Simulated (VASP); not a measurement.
# ZrB2 (P6_3/mmc) in VASP: relaxation of cell and atoms with PBE

Aim: the relaxation of cell and atoms of ZrB2 with PBE.

All numbers are computed with VASP 6.6.1; they aren't measurements. Logs are shortened: lines on timing, memory, paths and dates and some standing lists are left out, and cuts for length are marked.

## Step 1: The cell of the first run

The structure is hexagonal, space group P6_3/mmc (No. 194). The conventional cell has a = 3.080 Å, b = 3.080 Å, c = 7.500 Å, α = 90.00°, β = 90.00°, γ = 120.00°. Zr (site symmetry -6m2) has 8 B at 2.24 to 2.34 Å and 6 Zr at 3.08 Å within 3.1 Å. Within 2.5 Å of B (site symmetry 3m) lie 3 B at 1.92 Å and 4 Zr at 2.23 to 2.34 Å.

## Step 2: Relaxation of cell and atoms, PBE

INCAR reads:

```
ALGO = Normal ; EDIFF = 1E-7
EDIFFG = -0.08 ; ENCUT = 500
GGA = PE ; GGA_COMPAT = F
IBRION = 2 ; ISIF = 3
ISMEAR = 0 ; LASPH = T
LCHARG = F ; LREAL = F
LWAVE = F ; NELM = 120
NELMIN = 4 ; NSW = 36
PREC = Accurate ; SIGMA = 0.2
```

KPOINTS reads:

```
k-points
0
Gamma
  6 6 2
```

POSCAR reads:

```
ZrB2
1.0
    3.0800000000      0.0000000000      0.0000000000
   -1.5400000000      2.6673582400      0.0000000000
    0.0000000000      0.0000000000      7.5000000000
Zr B
2 4
Direct
    0.3333333300      0.6666666700      0.2500000000
    0.6666666700      0.3333333300      0.7500000000
    0.6666666700      0.3333333300      0.4520000000
    0.3333333300      0.6666666700      0.5480000000
    0.3333333300      0.6666666700      0.9520000000
    0.6666666700      0.3333333300      0.0480000000
```

Potentials or basis: VASP PAW PBE potentials, release 64 (Zr_sv, B).

On the command line:

```sh
> cat potpaw_PBE.64/Zr_sv/POTCAR potpaw_PBE.64/B/POTCAR > POTCAR
> mpirun -np 1 vasp_std > vasp.out
```

OUTCAR:

```text
EDIFF = 1E-7
   EDIFFG = -0.08
   ENCUT = 500
   GGA = PE
   IBRION = 2
   ISIF = 3
   ISMEAR = 0
   LASPH = T
   LREAL = F
   NELM = 120
   NELMIN = 4
   NSW = 36
   PREC = Accurate

 ion  position               nearest neighbor table
   1  0.333  0.667  0.250-   4 2.24   5 2.24   3 2.34   6 2.34   3 2.34   6 2.34   3 2.34   6 2.34

   2  0.667  0.333  0.750-   3 2.24   6 2.24   4 2.34   5 2.34   4 2.34   5 2.34   5 2.34   4 2.34

   3  0.667  0.333  0.452-   4 1.92   4 1.92   4 1.92   2 2.24   1 2.34   1 2.34   1 2.34
   4  0.333  0.667  0.548-   3 1.92   3 1.92   3 1.92   1 2.24   2 2.34   2 2.34   2 2.34
   5  0.333  0.667  0.952-   6 1.92   6 1.92   6 1.92   1 2.24   2 2.34   2 2.34   2 2.34
   6  0.667  0.333  0.048-   5 1.92   5 1.92   5 1.92   2 2.24   1 2.34   1 2.34   1 2.34

  LATTYP: Found a hexagonal cell.
 ALAT       =     3.0800000000
 C/A-ratio  =     2.4350649351

  Lattice vectors:

 A1 = (   3.0800000000,   0.0000000000,   0.0000000000)
 A2 = (  -1.5400000000,   2.6673582400,   0.0000000000)
 A3 = (   0.0000000000,   0.0000000000,   7.5000000000)

Analysis of symmetry for initial positions (statically):
=====================================================================
 Subroutine PRICEL returns:
 Original cell was already a primitive cell.

 Routine SETGRP: Setting up the symmetry group for a
 hexagonal supercell.

 Subroutine GETGRP returns: Found 24 space group operations
 (whereof 12 operations were pure point group operations)
 out of a pool of 24 trial point group operations.

The static configuration has the point symmetry D_3d.
 The point group associated with its full space group is D_6h.

Analysis of symmetry for dynamics (positions and initial velocities):
=====================================================================
 Subroutine PRICEL returns:
 Original cell was already a primitive cell.

 Routine SETGRP: Setting up the symmetry group for a
 hexagonal supercell.

 Subroutine GETGRP returns: Found 24 space group operations
 (whereof 12 operations were pure point group operations)
 out of a pool of 24 trial point group operations.

The dynamic configuration has the point symmetry D_3d.
 The point group associated with its full space group is D_6h.

 Subroutine INISYM returns: Found 24 space group operations
 (whereof 12 operations are pure point group operations),
 and found     1 'primitive' translations

----------------------------------------------------------------------------------------

                                     Primitive cell

  volume of cell :      61.6160

[... 78 lines left out ...]
   ICHARG =      2    charge: 1-file 2-atom 10-const
   ISPIN  =      1    spin polarized calculation?
   LNONCOLLINEAR =      F non collinear calculations
   LSORBIT =      F    spin-orbit coupling
   LASPH  =      T    aspherical Exc in radial PAW
   ENCUT  =  500.0 eV  36.75 Ry    6.06 a.u.   5.62  5.62 13.67*2*pi/ulx,y,z
   NELM   =    120;   NELMIN=  4; NELMDL= -5     # of ELM steps
   EDIFF  = 0.1E-06   stopping-criterion for ELM
   LREAL  =      F    real-space projection
   EDIFFG = -.8E-01   stopping-criterion for IOM
   NSW    =     36    number of steps for IOM
   IBRION =      2    ionic relax: 0-MD 1-quasi-New 2-CG
   NFREE  =      1    steps in history (QN), initial steepest desc. (CG)
   ISIF   =      3    stress and relaxation
   ISYM   =      2    0-nonsym 1-usesym 2-fastsym
   POTIM  = 0.5000    time-step for ionic-motion
   TEBEG  =    0.0;   TEEND  =   0.0 temperature during run
   PSTRESS=    0.0 pullay stress
   NELECT =      36.0000    total number of electrons
   NUPDOWN=      -1.0000    fix difference up-down
   EMIN   =  10.00;   EMAX   =-10.00  energy-range for DOS
   EFERMI =   0.00;   METHOD = LEGACY
   ISMEAR =     0;   SIGMA  =   0.20  broadening in eV -4-tet -1-fermi 0-gaus
   EFERMI_NEDOS =   21; number of points for ismear=-14 and -15
   IALGO  =     38    algorithm
   IMIX   =      4    mixing-type and parameters
     AMIX     =   0.40;   BMIX     =  1.00
     AMIX_MAG =   1.60;   BMIX_MAG =  1.00
  volume/ion in A,a.u.               =      10.27        69.30
  Fermi-wavevector in a.u.,A,eV,Ry     =   1.368604  2.586287 25.484768  1.873078
  Thomas-Fermi vector in A             =   2.494554
   LORBIT       =      0    0 simple, 1 ext, 2 COOP (PROOUT), +10 PAW based schemes
   GGA     = PE    functional components
   LHFCALC =     F    Hartree Fock is set to
   AEXX    =    0.0000 exact exchange contribution
   IVDW    =     0    specifies the selected vdW correction
   LEPSILON=     F    determine dielectric tensor
   LRPA    =     F    only Hartree local field effects (RPA)
 conjugate gradient relaxation of ions
 non-spin polarized calculation
 Gauss-broadening in eV      SIGMA  =   0.20
  energy-cutoff  :      500.00
  volume of cell :       61.62
 maximum number of plane-waves:      1587
 NGX is ok and might be reduce to    24

--------------------------------------- Ionic step        1  -------------------------------------------

 number of electron      36.0000000 magnetization

 Free energy of the ion-electron system (eV)
  ---------------------------------------------------
  ext. energy  EPLUGINS =         0.00000000
  ---------------------------------------------------
  free energy    TOTEN  =       -42.12725792 eV

  energy without entropy =      -42.04921693  energy(sigma->0) =      -42.08823743

------------------------ aborting loop because EDIFF is reached ----------------------------------------

  FORCE on cell =-STRESS in cart. coord.  units (eV):
  Direction    XX          YY          ZZ          XY          YZ          ZX
  --------------------------------------------------------------------------------------
  -------------------------------------------------------------------------------------
  Total        7.7463746      7.7463745     28.0181684     -0.0000000      0.0000000      0.0000000
  in kB      201.4261014    201.4261008    728.5460312     -0.0000000      0.0000000      0.0000000
  external PRESSURE =     377.1327445 kB  Pullay stress =       0.0000000 kB
[... 227 lines left out ...]
--------------------------------------- Ionic step        7  -------------------------------------------

 number of electron      36.0000000 magnetization

 Free energy of the ion-electron system (eV)
  ---------------------------------------------------
  ext. energy  EPLUGINS =         0.00000000
  ---------------------------------------------------
  free energy    TOTEN  =       -44.79012856 eV

  energy without entropy =      -44.72285458  energy(sigma->0) =      -44.75649157

 E-fermi :   8.1207     XC(G=0): -11.7418

 val. band max:        8.0867676908   @ k =   0.1667   0.1667   0.5000
 cond. band min:       8.2142099511   @ k =   0.3333   0.1667   0.0000
 fundamental gap:      0.1274422603
 Fermi energy:         8.1207073262

 k-point     1 :       0.0000    0.0000    0.0000
  band No.  band energies     occupation
      1     -40.0399      2.00000
      2     -40.0390      2.00000
      3     -18.1575      2.00000
      4     -18.0960      2.00000
      5     -17.6144      2.00000
      6     -17.6144      2.00000
[... 372 lines left out ...]
  FREE ENERGIE OF THE ION-ELECTRON SYSTEM (eV)
  ---------------------------------------------------
  free  energy   TOTEN  =       -44.7901285606 eV

  energy  without entropy=      -44.7228545845  energy(sigma->0) =      -44.75649157

 reached required accuracy - stopping structural energy minimisation
```

It took 2.5 min on 1 thread of AMD EPYC (Zen 3), shared host; peak memory 0.15 GiB.

What came out:

```
Free energy                           : -44.7901 eV
Relaxed volume                        : 11.63 Å³/atom
Relaxed cell                          : a = 3.065 Å, b = 3.065 Å, c = 8.579 Å, α = 90.00°, β = 90.00°, γ = 120.00°
Space group after relaxing (to 0.1 Å) : P6_3/mmc (No. 194)
Energy gained by relaxing             : 443.8 meV/atom
Ionic steps                           : 7
Pressure after relaxing               : 0.7 GPa
Largest force after relaxing          : 0.077 eV/Å
Band gap on the k mesh                : zero (bands 18 and 19 overlap by 0.92 eV)
```

Forces in eV/Å, atoms in the order of the input:
```
Zr   0.000  0.000  0.000
Zr   0.000  0.000  0.000
B    0.000  0.000  0.077
B    0.000  0.000 -0.077
B    0.000  0.000  0.077
B    0.000  0.000 -0.077
```

The path:
```tsv
step	energy change (eV)	largest force (eV/Å)	pressure (GPa)	volume (Å³)
1	0.0000	2.5518	37.71	61.62
2	-1.2619	0.8148	-24.03	85.19
3	-2.2468	1.2547	-8.38	74.58
4	-2.2507	1.2887	-7.17	74.03
5	-2.6436	0.3593	-1.44	70.71
6	-2.6629	0.1029	0.50	69.89
7	-2.6629	0.0769	0.71	69.80
```

Final structure:
```yaml
crystal:
  lattice:
    - [3.06526, 0.00000, 0.00000]
    - [-1.53263, 2.65459, 0.00000]
    - [0.00000, 0.00000, 8.57864]
  atoms:
    - { symbol: Zr, position: [0.33333, 0.66667, 0.25000] }
    - { symbol: Zr, position: [0.66667, 0.33333, 0.75000] }
    - { symbol: B, position: [0.66667, 0.33333, 0.47234] }
    - { symbol: B, position: [0.33333, 0.66667, 0.52766] }
    - { symbol: B, position: [0.33333, 0.66667, 0.97234] }
    - { symbol: B, position: [0.66667, 0.33333, 0.02766] }
```

Levels at points of the mesh, in eV from the Fermi level:
| k point | band 15 | band 16 | band 17 | band 18 | band 19 | band 20 | band 21 | band 22 |
| --- | --- | --- | --- | --- | --- | --- | --- | --- |
| (0.00, 0.00, 0.00) | 0.46 | 0.46 | 0.49 | 0.49 | 1.18 | 1.18 | 2.73 | 2.73 |
| (0.50, 0.00, 0.00) | -1.88 | -1.55 | -1.10 | -0.85 | -0.43 | 0.50 | 2.87 | 4.92 |
| (0.00, 0.00, 0.50) | 0.43 | 0.43 | 0.43 | 0.43 | 1.82 | 1.82 | 1.82 | 1.82 |
| (0.50, 0.00, 0.50) | -1.92 | -1.92 | -1.46 | -1.46 | 0.78 | 0.78 | 4.26 | 4.26 |

Caveat: the k points lie up to 0.39 Å⁻¹ apart in the final cell, too coarse for converged energies and pressures of a metal; the relaxation stopped at a loose force limit of 0.08 eV/Å, so its end isn't a converged minimum.

The gap in the log of VASP goes by the Fermi energy; the results here count the filled bands.